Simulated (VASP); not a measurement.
# GaN (P6_3mc) in VASP: dielectric tensor with LDA

Aim: the dielectric tensor of GaN with LDA.

All numbers are computed with VASP 6.6.1; they aren't measurements. Logs are shortened: lines on timing, memory, paths and dates and some standing lists are left out, and cuts for length are marked.

**1. The cell of the first run**

The structure is hexagonal, space group P6_3mc (No. 186). Conventional cell: a = 3.152 Å, b = 3.152 Å, c = 5.138 Å, α = 90.00°, β = 90.00°, γ = 120.00°. Ga (site symmetry 3m) has 4 N at 1.93 Å within 2.6 Å. N (site symmetry 3m) has 4 Ga at 1.93 Å within 2.6 Å.

**2. Dielectric tensor, LDA**

File INCAR:

```
SYSTEM = GaN
ALGO = Normal ; EDIFF = 1E-8
ENCUT = 520 ; GGA_COMPAT = .False.
ISIF = 2 ; ISMEAR = 0
LASPH = .True. ; LCHARG = .False.
LEPSILON = .True. ; LREAL = .False.
LWAVE = .False. ; NELM = 120
PREC = Accurate ; SIGMA = 0.01
```

File KPOINTS:

```
k-points
0
Gamma
  12 12 6
  0 0 0
```

File POSCAR:

```
GaN
1.0
    3.1516479264      0.0000000000      0.0000000000
   -1.5758239632      2.7294071680      0.0000000000
    0.0000000000      0.0000000000      5.1383408916
Ga N
2 2
Direct
    0.3333333333      0.6666666667      0.0003137831
    0.6666666667      0.3333333333      0.5003137831
    0.3333333333      0.6666666667      0.3766862169
    0.6666666667      0.3333333333      0.8766862169
```

Potentials or basis: VASP PAW LDA potentials, release 64 (Ga_d, N).

Started as:

```bash
cat potpaw_LDA.64/Ga_d/POTCAR potpaw_LDA.64/N/POTCAR > POTCAR
mpirun -np 1 vasp_std > vasp.out
```

OUTCAR:

```text
SYSTEM = GaN
   EDIFF = 1E-8
   ENCUT = 520
   ISIF = 2
   ISMEAR = 0
   LASPH = .True.
   LEPSILON = .True.
   LREAL = .False.
   NELM = 120
   PREC = Accurate

 ion  position               nearest neighbor table
   1  0.333  0.667  0.000-   4 1.93   4 1.93   4 1.93   3 1.93
   2  0.667  0.333  0.500-   3 1.93   3 1.93   3 1.93   4 1.93
   3  0.333  0.667  0.377-   2 1.93   2 1.93   2 1.93   1 1.93
   4  0.667  0.333  0.877-   1 1.93   1 1.93   1 1.93   2 1.93

  LATTYP: Found a hexagonal cell.
 ALAT       =     3.1516479264
 C/A-ratio  =     1.6303664025

  Lattice vectors:

 A1 = (   3.1516479264,   0.0000000000,   0.0000000000)
 A2 = (  -1.5758239632,   2.7294071680,   0.0000000000)
 A3 = (   0.0000000000,   0.0000000000,   5.1383408916)

Analysis of symmetry for initial positions (statically):
=====================================================================
 Subroutine PRICEL returns:
 Original cell was already a primitive cell.

 Routine SETGRP: Setting up the symmetry group for a
 hexagonal supercell.

 Subroutine GETGRP returns: Found 12 space group operations
 (whereof  6 operations were pure point group operations)
 out of a pool of 24 trial point group operations.

The static configuration has the point symmetry C_3v.
 The point group associated with its full space group is C_6v.

Analysis of symmetry for dynamics (positions and initial velocities):
=====================================================================
 Subroutine PRICEL returns:
 Original cell was already a primitive cell.

 Routine SETGRP: Setting up the symmetry group for a
 hexagonal supercell.

 Subroutine GETGRP returns: Found 12 space group operations
 (whereof  6 operations were pure point group operations)
 out of a pool of 24 trial point group operations.

The dynamic configuration has the point symmetry C_3v.
 The point group associated with its full space group is C_6v.

 Subroutine INISYM returns: Found 12 space group operations
 (whereof  6 operations are pure point group operations),
 and found     1 'primitive' translations

----------------------------------------------------------------------------------------

                                     Primitive cell

  volume of cell :      44.2007

  direct lattice vectors                    reciprocal lattice vectors
     3.151647926  0.000000000  0.000000000     0.317294325  0.183189964  0.000000000
    -1.575823963  2.729407168  0.000000000     0.000000000  0.366379927  0.000000000
     0.000000000  0.000000000  5.138340892     0.000000000  0.000000000  0.194615348

  length of vectors
     3.151647926  3.151647926  5.138340892     0.366379927  0.366379927  0.194615348

  position of ions in fractional coordinates (direct lattice)
     0.333333333  0.666666667  0.000313783
     0.666666667  0.333333333  0.500313783
     0.333333333  0.666666667  0.376686217
     0.666666667  0.333333333  0.876686217

  ion indices of the primitive-cell ions
   primitive index   ion index
                 1           1
                 2           2
                 3           3
                 4           4

----------------------------------------------------------------------------------------

 KPOINTS: k-points

Automatic generation of k-mesh.
 Grid dimensions read from file:
 generate k-points for:   12   12    6

 Generating k-lattice:

  Cartesian coordinates                     Fractional coordinates (reciprocal lattice)
     0.026441194  0.015265830  0.000000000     0.083333333 -0.000000000  0.000000000
[... 83 lines left out ...]
   LORBIT       =      0    0 simple, 1 ext, 2 COOP (PROOUT), +10 PAW based schemes
   GGA     = CA    functional components
   LHFCALC =     F    Hartree Fock is set to
   AEXX    =    0.0000 exact exchange contribution
   IVDW    =     0    specifies the selected vdW correction
   LEPSILON=     T    determine dielectric tensor
   LRPA    =     F    only Hartree local field effects (RPA)
 non-spin polarized calculation
 Gauss-broadening in eV      SIGMA  =   0.01
  energy-cutoff  :      520.00
  volume of cell :       44.20
 maximum number of plane-waves:      1204
 NGX is ok and might be reduce to    24

--------------------------------------- Ionic step        1  -------------------------------------------

 number of electron      36.0000032 magnetization

 E-fermi :   5.5062     XC(G=0): -12.2993

 val. band max:        5.4424363030   @ k =   0.0000   0.0000   0.0000
 cond. band min:       7.5881933306   @ k =   0.0000   0.0000   0.0000
 fundamental gap:      2.1457570276
 Fermi energy:         5.5061712316

 k-point     1 :       0.0000    0.0000    0.0000
  band No.  band energies     occupation
      1     -10.7016      2.00000
      2      -9.7197      2.00000
      3      -8.1453      2.00000
      4      -8.1278      2.00000
      5      -8.1278      2.00000
      6      -8.0607      2.00000
[... 589 lines left out ...]
     21      12.4835      0.00000
     22      13.7699      0.00000

 [... further k-points ...]

  FORCE on cell =-STRESS in cart. coord.  units (eV):
  Direction    XX          YY          ZZ          XY          YZ          ZX
  --------------------------------------------------------------------------------------
  -------------------------------------------------------------------------------------
  Total        0.3128017      0.3128017      0.3110392      0.0000000      0.0000000      0.0000000
  in kB       11.3383746     11.3383746     11.2744878      0.0000000      0.0000000      0.0000000
  external PRESSURE =      11.3170790 kB  Pullay stress =       0.0000000 kB

 VOLUME and BASIS-vectors are now :
 -----------------------------------------------------------------------------
  energy-cutoff  :      520.00
  volume of cell :       44.20
      direct lattice vectors                 reciprocal lattice vectors
     3.151647926  0.000000000  0.000000000     0.317294325  0.183189964  0.000000000
    -1.575823963  2.729407168  0.000000000     0.000000000  0.366379927  0.000000000
     0.000000000  0.000000000  5.138340892     0.000000000  0.000000000  0.194615348

 POSITION                                       TOTAL-FORCE (eV/Angst)
 -----------------------------------------------------------------------------------
     -0.00000      1.81960      0.00161        -0.000000     -0.000000     -0.000391
      1.57582      0.90980      2.57078         0.000000      0.000000     -0.000391
     -0.00000      1.81960      1.93554        -0.000000      0.000000      0.000391
      1.57582      0.90980      4.50471         0.000000     -0.000000      0.000391
 -----------------------------------------------------------------------------------
    total drift:                               -0.000001     -0.000001      0.000446

  FREE ENERGIE OF THE ION-ELECTRON SYSTEM (eV)
  ---------------------------------------------------
  free  energy   TOTEN  =       -27.9098291620 eV

  energy  without entropy=      -27.9098291620  energy(sigma->0) =      -27.90982916

 HEAD OF MICROSCOPIC STATIC DIELECTRIC TENSOR (INDEPENDENT PARTICLE, excluding Hartree and local field effects)
 ------------------------------------------------------
           5.797920     0.000000     0.000000
           0.000000     5.797920     0.000000
           0.000000     0.000000     5.966819
 ------------------------------------------------------

 Free energy of the ion-electron system (eV)
  ---------------------------------------------------
  ---------------------------------------------------
  free energy    TOTEN  =        -0.58821513 eV

  energy without entropy =       -0.58821513

------------------------ aborting loop because EDIFF is reached ----------------------------------------

--------------------------------------- Ionic step        2  -------------------------------------------

------------------------ aborting loop because EDIFF is reached ----------------------------------------

--------------------------------------- Ionic step        3  -------------------------------------------

 Free energy of the ion-electron system (eV)
  ---------------------------------------------------
  ---------------------------------------------------
  free energy    TOTEN  =        -0.61063838 eV

  energy without entropy =       -0.61063838

------------------------ aborting loop because EDIFF is reached ----------------------------------------

 PIEZOELECTRIC TENSOR FIELD DIRECTION 3  (e Angst)
 -----------------------------------------------------------------------------
     1.37542  0.00000 -0.00000           (  0.12518  0.00000 -0.00000)
    -0.00000  1.37542  0.00000           ( -0.00000  0.12518  0.00000)
    -0.00000  0.00000 -2.79709           ( -0.00000  0.00000 -0.25926)

 PIEZOELECTRIC TENSOR FIELD DIRECTION 3  (C/m^2)
 -----------------------------------------------------------------------------
     0.49856  0.00000 -0.00000
    -0.00000  0.49856  0.00000
    -0.00000  0.00000 -1.01389

 MACROSCOPIC STATIC DIELECTRIC TENSOR (including local field effects in DFT)
 ------------------------------------------------------
           5.570651     0.000000     0.000000
          -0.000000     5.570651     0.000000
           0.000000     0.000000     5.753822
 ------------------------------------------------------

 PIEZOELECTRIC TENSOR (including local field effects)  for field in x, y, z        (e  Angst)
          XX          YY          ZZ          XY          YZ          ZX
  --------------------------------------------------------------------------------
  x    -0.00000     0.00000     0.00000    -0.00000     0.00000     1.52848
  y    -0.00000     0.00000     0.00000     0.00000     1.52847     0.00000
  z     1.37542     1.37542    -2.79709     0.00000     0.00000     0.00000

 PIEZOELECTRIC TENSOR (including local field effects)  for field in x, y, z        (C/m^2)
          XX          YY          ZZ          XY          YZ          ZX
  --------------------------------------------------------------------------------
  x    -0.00000     0.00000     0.00000    -0.00000     0.00000     0.55404
  y    -0.00000     0.00000     0.00000     0.00000     0.55404     0.00000
  z     0.49856     0.49856    -1.01389     0.00000     0.00000     0.00000

 BORN EFFECTIVE CHARGES (including local field effects) (in |e|, cummulative output)
 ---------------------------------------------------------------------------------
 ion    1
    1     2.57802     0.00000     0.00000
    2     0.00000     2.57802     0.00000
    3     0.00000     0.00000     2.71414
 ion    2
    1     2.57802     0.00000     0.00000
    2     0.00000     2.57802    -0.00000
    3     0.00000    -0.00000     2.71414
 ion    3
    1    -2.57802     0.00000    -0.00000
    2     0.00000    -2.57802    -0.00000
    3     0.00000     0.00000    -2.71414
 ion    4
    1    -2.57802     0.00000     0.00000
    2     0.00000    -2.57802     0.00000
    3     0.00000     0.00000    -2.71414
```

Run time: 26 min. Hardware: 1 thread of Oxide Virtual Turin-like, shared host; peak memory 0.53 GiB.

What came out:

```yaml
Band_gap_on_the_k_mesh: 2.15 eV
Electronic_dielectric_tensor_diagonal: 5.57, 5.57, 5.75
Born_charges_mean_of_the_diagonal: Ga +2.62; N -2.62 e
```

Levels at points of the mesh, in eV from the valence-band top:
| k point | band 14 | band 15 | band 16 | band 17 | band 18 | band 19 | band 20 | band 21 | band 22 |
| --- | --- | --- | --- | --- | --- | --- | --- | --- | --- |
| (0.00, 0.00, 0.00) | -1.08 | -1.08 | -0.05 | 0.00 | 0.00 | 2.15 | 4.38 | 9.22 | 9.90 |
| (0.50, 0.00, 0.00) | -5.46 | -4.41 | -2.88 | -2.35 | -1.05 | 5.00 | 5.66 | 5.99 | 8.72 |
| (0.00, 0.00, 0.50) | -3.92 | -0.56 | -0.56 | -0.56 | -0.56 | 4.41 | 4.41 | 8.47 | 8.47 |
| (0.50, 0.00, 0.50) | -6.86 | -2.04 | -2.04 | -1.99 | -1.99 | 4.39 | 4.39 | 7.81 | 7.81 |

Electronic dielectric tensor:
```
5.57 0.00 0.00
0.00 5.57 0.00
0.00 0.00 5.75
```

Born effective charge tensors (e):
atom 1, Ga
```
2.58 0.00 0.00
0.00 2.58 0.00
0.00 0.00 2.71
```
atom 2, Ga
```
2.58 0.00 0.00
0.00 2.58 0.00
0.00 0.00 2.71
```
atom 3, N
```
-2.58  0.00  0.00
 0.00 -2.58  0.00
 0.00  0.00 -2.71
```
atom 4, N
```
-2.58  0.00  0.00
 0.00 -2.58  0.00
 0.00  0.00 -2.71
```
